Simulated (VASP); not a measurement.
# Al6N (Im-3m) in VASP: a series of runs

Runs on Al6N. Level: PBE. Tasks: single point, relaxation of cell and atoms.

All numbers are computed with VASP 6.6.1; they aren't measurements. Logs are shortened: lines on timing, memory, paths and dates and some standing lists are left out, and cuts for length are marked.

## (1) The cell of the first run

The structure is cubic, space group Im-3m (No. 229). Conventional cell: a = 6.469 Å, b = 6.469 Å, c = 6.469 Å, α = 90.00°, β = 90.00°, γ = 90.00°. Al (site symmetry 4mm) has 1 N at 2.02 Å and 1 Al at 2.42 Å within 2.7 Å. N (site symmetry m-3m) has 6 Al at 2.02 Å within 2.7 Å.

The cell was generated, and may not be a known phase.

## (2) Single point, PBE

INCAR reads:

```
PREC     = Accurate       # precision mode
ENCUT    = 600            # plane-wave cutoff, eV
EDIFF    = 1E-6           # SCF threshold, eV
ISMEAR   = 0              # smearing method
SIGMA    = 0.2            # smearing width, eV
LREAL    = False          # projectors in reciprocal space
LASPH    = True           # aspherical terms in the spheres
NELM     = 120            # most SCF steps
ALGO     = Normal         # electronic algorithm
ISIF     = 2              # what is computed and relaxed
LWAVE    = False          # write WAVECAR
LCHARG   = False          # write CHGCAR
GGA      = PE             # functional
NBANDS   = 20             # bands
GGA_COMPAT= False
```

KPOINTS reads:

```
regular mesh
0
Gamma
  4 4 4
```

POSCAR reads:

```
Al6N
1.0
   -3.2346421014      3.2346421014      3.2346421014
    3.2346421014     -3.2346421014      3.2346421014
    3.2346421014      3.2346421014     -3.2346421014
Al N
6 1
Direct
    0.6871279662      0.6871279662      0.0000000000
    0.3128720338      0.3128720338      0.0000000000
    0.0000000000      0.3128720338      0.3128720338
    0.0000000000      0.6871279662      0.6871279662
    0.6871279662      0.0000000000      0.6871279662
    0.3128720338      0.0000000000      0.3128720338
    0.0000000000      0.0000000000      0.0000000000
```

Potentials or basis: VASP PAW PBE potentials, release 64 (Al, N).

The run is started by

```console
$ cat potpaw_PBE.64/Al/POTCAR potpaw_PBE.64/N/POTCAR > POTCAR
$ mpirun -np 1 vasp_std > vasp.out
```

OUTCAR:

```text
PREC = Accurate
   ENCUT = 600
   EDIFF = 1E-6
   ISMEAR = 0
   LREAL = False
   LASPH = True
   NELM = 120
   ISIF = 2
   GGA = PE

 ion  position               nearest neighbor table
   1  0.687  0.687  0.000-   7 2.02   2 2.42   6 2.86   4 2.86   5 2.86   3 2.86
   2  0.313  0.313  0.000-   7 2.02   1 2.42   6 2.86   3 2.86   4 2.86   5 2.86
   3  0.000  0.313  0.313-   7 2.02   4 2.42   6 2.86   2 2.86   5 2.86   1 2.86
   4  0.000  0.687  0.687-   7 2.02   3 2.42   1 2.86   2 2.86   5 2.86   6 2.86
   5  0.687  0.000  0.687-   7 2.02   6 2.42   1 2.86   4 2.86   2 2.86   3 2.86
   6  0.313  0.000  0.313-   7 2.02   5 2.42   2 2.86   3 2.86   4 2.86   1 2.86
   7  0.000  0.000  0.000-   1 2.02   2 2.02   3 2.02   4 2.02   5 2.02   6 2.02

  LATTYP: Found a body centered cubic cell.
 ALAT       =     6.4692842028

  Lattice vectors:

 A1 = (  -3.2346421014,   3.2346421014,   3.2346421014)
 A2 = (   3.2346421014,  -3.2346421014,   3.2346421014)
 A3 = (   3.2346421014,   3.2346421014,  -3.2346421014)

Analysis of symmetry for initial positions (statically):
=====================================================================
 Subroutine PRICEL returns:
 Original cell was already a primitive cell.

 Routine SETGRP: Setting up the symmetry group for a
 body centered cubic supercell.

 Subroutine GETGRP returns: Found 48 space group operations
 (whereof 48 operations were pure point group operations)
 out of a pool of 48 trial point group operations.

The static configuration has the point symmetry O_h .

Analysis of symmetry for dynamics (positions and initial velocities):
=====================================================================
 Subroutine PRICEL returns:
 Original cell was already a primitive cell.

 Routine SETGRP: Setting up the symmetry group for a
 body centered cubic supercell.

 Subroutine GETGRP returns: Found 48 space group operations
 (whereof 48 operations were pure point group operations)
 out of a pool of 48 trial point group operations.

The dynamic configuration has the point symmetry O_h .

 Subroutine INISYM returns: Found 48 space group operations
 (whereof 48 operations are pure point group operations),
 and found     1 'primitive' translations

----------------------------------------------------------------------------------------

                                     Primitive cell

  volume of cell :     135.3751

  direct lattice vectors                    reciprocal lattice vectors
    -3.234642101  3.234642101  3.234642101     0.000000000  0.154576607  0.154576607
     3.234642101 -3.234642101  3.234642101     0.154576607  0.000000000  0.154576607
     3.234642101  3.234642101 -3.234642101     0.154576607  0.154576607  0.000000000

  length of vectors
     5.602564464  5.602564464  5.602564464     0.218604334  0.218604334  0.218604334

  position of ions in fractional coordinates (direct lattice)
     0.687127966  0.687127966  0.000000000
     0.312872034  0.312872034  0.000000000
     0.000000000  0.312872034  0.312872034
     0.000000000  0.687127966  0.687127966
     0.687127966  0.000000000  0.687127966
     0.312872034  0.000000000  0.312872034
     0.000000000  0.000000000  0.000000000

  ion indices of the primitive-cell ions
   primitive index   ion index
                 1           1
                 2           2
                 3           3
                 4           4
                 5           5
                 6           6
                 7           7

----------------------------------------------------------------------------------------

 KPOINTS: regular mesh

Automatic generation of k-mesh.
 Grid dimensions read from file:
 generate k-points for:    4    4    4

 Generating k-lattice:

  Cartesian coordinates                     Fractional coordinates (reciprocal lattice)
     0.000000000  0.038644152  0.038644152     0.250000000  0.000000000  0.000000000
     0.038644152  0.000000000  0.038644152     0.000000000  0.250000000  0.000000000
     0.038644152  0.038644152  0.000000000     0.000000000  0.000000000  0.250000000

  Length of vectors
     0.054651083  0.054651083  0.054651083

  Shift w.r.t. Gamma in fractional coordinates (k-lattice)
     0.000000000  0.000000000  0.000000000

 Subroutine IBZKPT returns following result:
 ===========================================

 Found      8 irreducible k-points:

 Following reciprocal coordinates:
            Coordinates               Weight
  0.000000  0.000000  0.000000      1.000000
  0.250000  0.000000  0.000000     12.000000
  0.500000  0.000000  0.000000      6.000000
  0.250000  0.250000  0.000000     24.000000
  0.250000  0.250000  0.250000      2.000000
 -0.250000  0.250000  0.250000      6.000000
  0.500000  0.500000  0.250000     12.000000
  0.500000  0.500000  0.500000      1.000000
   k-points           NKPTS =      8   k-points in BZ     NKDIM =      8   number of bands    NBANDS=     20
   number of dos      NEDOS =    301   number of ions     NIONS =      7
   total plane-waves  NPLWV = 110592
   dimension x,y,z NGX =    48 NGY =   48 NGZ =   48
   dimension x,y,z NGXF=    96 NGYF=   96 NGZF=   96
   ions per type =               6   1
   NGX,Y,Z   is equivalent  to a cutoff of  14.24, 14.24, 14.24 a.u.
   NGXF,Y,Z  is equivalent  to a cutoff of  28.49, 28.49, 28.49 a.u.
 SYSTEM =  unknown system
   PREC   = accura    normal or accurate (medium, high low for compatibility)
   ISTART =      0    job   : 0-new  1-cont  2-samecut
   ICHARG =      2    charge: 1-file 2-atom 10-const
   ISPIN  =      1    spin polarized calculation?
   LNONCOLLINEAR =      F non collinear calculations
   LSORBIT =      F    spin-orbit coupling
   LASPH  =      T    aspherical Exc in radial PAW
   ENCUT  =  600.0 eV  44.10 Ry    6.64 a.u.  11.19 11.19 11.19*2*pi/ulx,y,z
   NELM   =    120;   NELMIN=  2; NELMDL= -5     # of ELM steps
   EDIFF  = 0.1E-05   stopping-criterion for ELM
   LREAL  =      F    real-space projection
   EDIFFG = 0.1E-04   stopping-criterion for IOM
   NSW    =      0    number of steps for IOM
   IBRION =     -1    ionic relax: 0-MD 1-quasi-New 2-CG
   NFREE  =      0    steps in history (QN), initial steepest desc. (CG)
   ISIF   =      2    stress and relaxation
   ISYM   =      2    0-nonsym 1-usesym 2-fastsym
   POTIM  = 0.5000    time-step for ionic-motion
   TEBEG  =    0.0;   TEEND  =   0.0 temperature during run
   PSTRESS=    0.0 pullay stress
   NELECT =      23.0000    total number of electrons
   NUPDOWN=      -1.0000    fix difference up-down
   EMIN   =  10.00;   EMAX   =-10.00  energy-range for DOS
   EFERMI =   0.00;   METHOD = LEGACY
   ISMEAR =     0;   SIGMA  =   0.20  broadening in eV -4-tet -1-fermi 0-gaus
   EFERMI_NEDOS =   21; number of points for ismear=-14 and -15
   IALGO  =     38    algorithm
   IMIX   =      4    mixing-type and parameters
     AMIX     =   0.40;   BMIX     =  1.00
     AMIX_MAG =   1.60;   BMIX_MAG =  1.00
  volume/ion in A,a.u.               =      19.34       130.51
  Fermi-wavevector in a.u.,A,eV,Ry     =   0.906716  1.713445 11.185807  0.822134
  Thomas-Fermi vector in A             =   2.030437
   LORBIT       =      0    0 simple, 1 ext, 2 COOP (PROOUT), +10 PAW based schemes
   GGA     = PE    functional components
   LHFCALC =     F    Hartree Fock is set to
   AEXX    =    0.0000 exact exchange contribution
   IVDW    =     0    specifies the selected vdW correction
   LEPSILON=     F    determine dielectric tensor
   LRPA    =     F    only Hartree local field effects (RPA)
 non-spin polarized calculation
 Gauss-broadening in eV      SIGMA  =   0.20
  energy-cutoff  :      600.00
  volume of cell :      135.38
 maximum number of plane-waves:      4552
 NGX is ok and might be reduce to    48

 number of electron      22.9999999 magnetization

 Free energy of the ion-electron system (eV)
  ---------------------------------------------------
  ext. energy  EPLUGINS =         0.00000000
  ---------------------------------------------------
  free energy    TOTEN  =       -27.06816384 eV

  energy without entropy =      -27.05460183  energy(sigma->0) =      -27.06138284

 E-fermi :   5.6912     XC(G=0):  -9.2981

 val. band max:        5.3928502505   @ k =   0.5000   0.0000   0.0000
 cond. band min:       5.8357411443   @ k =   0.2500   0.2500   0.2500
 fundamental gap:      0.4428908938
 Fermi energy:         5.6912215578

 k-point     1 :       0.0000    0.0000    0.0000
  band No.  band energies     occupation
      1     -11.9092      2.00000
      2      -2.3313      2.00000
      3      -2.1639      2.00000
      4      -2.1639      2.00000
      5      -2.1639      2.00000
      6       2.0356      2.00000
[... 12 lines left out ...]
     19       9.5847      0.00000
     20      10.4354      0.00000

 k-point     2 :       0.2500    0.0000    0.0000
  band No.  band energies     occupation
      1     -11.8953      2.00000
      2      -2.9307      2.00000
      3      -2.2458      2.00000
      4      -2.2201      2.00000
      5      -1.2066      2.00000
      6       1.1277      2.00000
[... 12 lines left out ...]
     19       8.9377      0.00000
     20      10.4103      0.00000

 k-point     3 :       0.5000    0.0000    0.0000
  band No.  band energies     occupation
      1     -11.8814      2.00000
      2      -3.1381      2.00000
      3      -2.3230      2.00000
      4      -2.2759      2.00000
      5      -0.5758      2.00000
      6       0.5730      2.00000
[... 12 lines left out ...]
     19       9.0873      0.00000
     20       9.1967      0.00000

 k-point     4 :       0.2500    0.2500    0.0000
  band No.  band energies     occupation
      1     -11.8814      2.00000
      2      -3.0093      2.00000
      3      -2.5507      2.00000
      4      -2.2941      2.00000
      5      -0.2703      2.00000
      6       0.6286      2.00000
[... 12 lines left out ...]
     19       9.1337      0.00000
     20       9.3474      0.00000

 k-point     5 :       0.2500    0.2500    0.2500
  band No.  band energies     occupation
      1     -11.8775      2.00000
      2      -2.7219      2.00000
      3      -2.7219      2.00000
      4      -2.7219      2.00000
      5       0.7833      2.00000
      6       0.7833      2.00000
[... 12 lines left out ...]
     19       8.0367      0.00000
     20      11.0751      0.00000

 k-point     6 :      -0.2500    0.2500    0.2500
  band No.  band energies     occupation
      1     -11.8854      2.00000
      2      -2.9361      2.00000
      3      -2.3486      2.00000
      4      -2.3486      2.00000
      5      -0.6770      2.00000
      6       0.4495      2.00000
[... 12 lines left out ...]
     19      10.0873      0.00000
     20      10.4699      0.00000

 k-point     7 :       0.5000    0.5000    0.2500
  band No.  band energies     occupation
      1     -11.8754      2.00000
      2      -2.8906      2.00000
      3      -2.4651      2.00000
      4      -2.4436      2.00000
      5      -0.1221      2.00000
      6       0.1749      2.00000
[... 12 lines left out ...]
     19       9.6104      0.00000
     20      10.1035      0.00000

 k-point     8 :       0.5000    0.5000    0.5000
  band No.  band energies     occupation
      1     -11.8695      2.00000
      2      -2.5534      2.00000
      3      -2.5534      2.00000
      4      -2.5534      2.00000
      5      -0.3445      2.00000
      6      -0.3445      2.00000
[... 12 lines left out ...]
     19      10.2824      0.00000
     20      10.2824      0.00000

------------------------ aborting loop because EDIFF is reached ----------------------------------------

  FORCE on cell =-STRESS in cart. coord.  units (eV):
  Direction    XX          YY          ZZ          XY          YZ          ZX
  --------------------------------------------------------------------------------------
  -------------------------------------------------------------------------------------
  Total       -0.0968011     -0.0968011     -0.0968011      0.0000000     -0.0000000      0.0000000
  in kB       -1.1456505     -1.1456505     -1.1456505      0.0000000     -0.0000000      0.0000000
  external PRESSURE =      -1.1456505 kB  Pullay stress =       0.0000000 kB

 VOLUME and BASIS-vectors are now :
 -----------------------------------------------------------------------------
  energy-cutoff  :      600.00
  volume of cell :      135.38
      direct lattice vectors                 reciprocal lattice vectors
    -3.234642101  3.234642101  3.234642101     0.000000000  0.154576607  0.154576607
     3.234642101 -3.234642101  3.234642101     0.154576607  0.000000000  0.154576607
     3.234642101  3.234642101 -3.234642101     0.154576607  0.154576607  0.000000000

 POSITION                                       TOTAL-FORCE (eV/Angst)
 -----------------------------------------------------------------------------------
      0.00000      0.00000      4.44523         0.000000      0.000000      0.010094
      0.00000      0.00000      2.02406         0.000000      0.000000     -0.010094
      2.02406      0.00000      0.00000        -0.010094      0.000000     -0.000000
      4.44523      0.00000      0.00000         0.010094      0.000000     -0.000000
      0.00000      4.44523      0.00000         0.000000      0.010094     -0.000000
      0.00000      2.02406      0.00000         0.000000     -0.010094     -0.000000
      0.00000      0.00000      0.00000         0.000000     -0.000000     -0.000000
 -----------------------------------------------------------------------------------
    total drift:                                0.000000     -0.000000      0.000000

  FREE ENERGIE OF THE ION-ELECTRON SYSTEM (eV)
  ---------------------------------------------------
  free  energy   TOTEN  =       -27.0681638435 eV

  energy  without entropy=      -27.0546018303  energy(sigma->0) =      -27.06138284
```

It took 60 s on 1 thread of Intel Xeon 8481C, shared host; peak memory 0.31 GiB.

Results:

```
Free energy            : -27.0682 eV
Pressure               : -0.1 GPa
Largest force          : 0.010 eV/Å
Band gap on the k mesh : zero (an odd number of electrons rules out a gap without spin polarisation)
```

Forces on the atoms (eV/Å):
```
Al   0.000  0.000  0.010
Al   0.000  0.000 -0.010
Al  -0.010  0.000  0.000
Al   0.010  0.000  0.000
Al   0.000  0.010  0.000
Al   0.000 -0.010  0.000
N    0.000  0.000  0.000
```

Levels at points of the mesh, in eV from the Fermi level:
| k point | band 8 | band 9 | band 10 | band 11 | band 12 | band 13 | band 14 | band 15 |
| --- | --- | --- | --- | --- | --- | --- | --- | --- |
| (0.00, 0.00, 0.00) | -1.64 | -1.64 | -1.64 | -1.36 | -1.36 | -1.36 | 0.86 | 0.90 |
| (0.50, 0.00, 0.00) | -3.16 | -2.62 | -0.68 | -0.30 | -0.30 | 0.17 | 1.08 | 1.14 |
| (0.50, 0.50, 0.50) | -2.61 | -2.61 | -2.61 | 0.42 | 0.42 | 0.42 | 1.42 | 2.97 |

(Continued in part 2 of 2.)

The gap in the log of VASP goes by the Fermi energy; the results here count the filled bands.